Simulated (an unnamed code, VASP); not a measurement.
**Two plane-wave programs on LuHfO2**

```
Lu Hf O
1.0
    -3.40415    3.40415    2.64804
     3.40415   -3.40415    2.64804
     3.40415    3.40415   -2.64804
Lu Hf O
2 2 4
Cartesian
  0.0000 0.0000 1.3240
  0.0000 0.0000 3.9721
  0.0000 3.4041 1.3240
  3.4041 0.0000 1.3240
  1.1349 4.5391 0.0000
  2.2692 1.1349 0.0000
  2.2692 -1.1349 2.6480
  1.1349 2.2692 2.6480
```

Change from the starting cell: species swapped into the AlTlSe2 type (I4/mcm, No. 140).

Alike in both runs: task relaxation of cell and atoms; functional PBE; k mesh 4 × 4 × 4; occupations gaussian, width 0.1 eV; no spin polarisation.

|  | VASP | unnamed code |
| --- | --- | --- |
| version | VASP 6.6.1 | unnamed code |
| potentials or method | VASP PAW PBE potentials, release 64 (Lu, Hf_pv, O) | scalar-relativistic, plane waves, PAW |
| plane-wave cutoff (eV) | 600 | 420 |
| valence electrons in the cell | 94 | 126 |

```csv
,VASP,unnamed code,unnamed code less VASP
"gap on the k mesh at the Fermi level, each at its own relaxed structure (eV)",none,none,-
relaxed volume (Å³/atom),15.15,15.21,+0.053
relaxed length of the cell vector where the two differ most in proportion (Å),5.401,5.407,+0.0063
```

A gap of «none» marks a metal or a gap that the smearing closes. VASP's potentials hold 94 valence electrons a cell and the unnamed code's 126, so a difference there can come from the potentials and not from the codes.

The k mesh is coarse, so the values compare programs but aren't converged. Neither program's run includes spin-orbit coupling.

How long it took:

- unnamed code: 99 s of wall time on 1 thread of an Intel Xeon at 2.6 GHz (Ice Lake), started by `dft run input.yaml --threads 1 --pin off --max-ram 2560MiB --backend cpu --events-out ev --progress --plain --runs-dir out`.

Each run was timed once on a shared host, so it is rough. The unnamed code's time covers its whole relaxation, of 11 steps. The unnamed code was a development build.
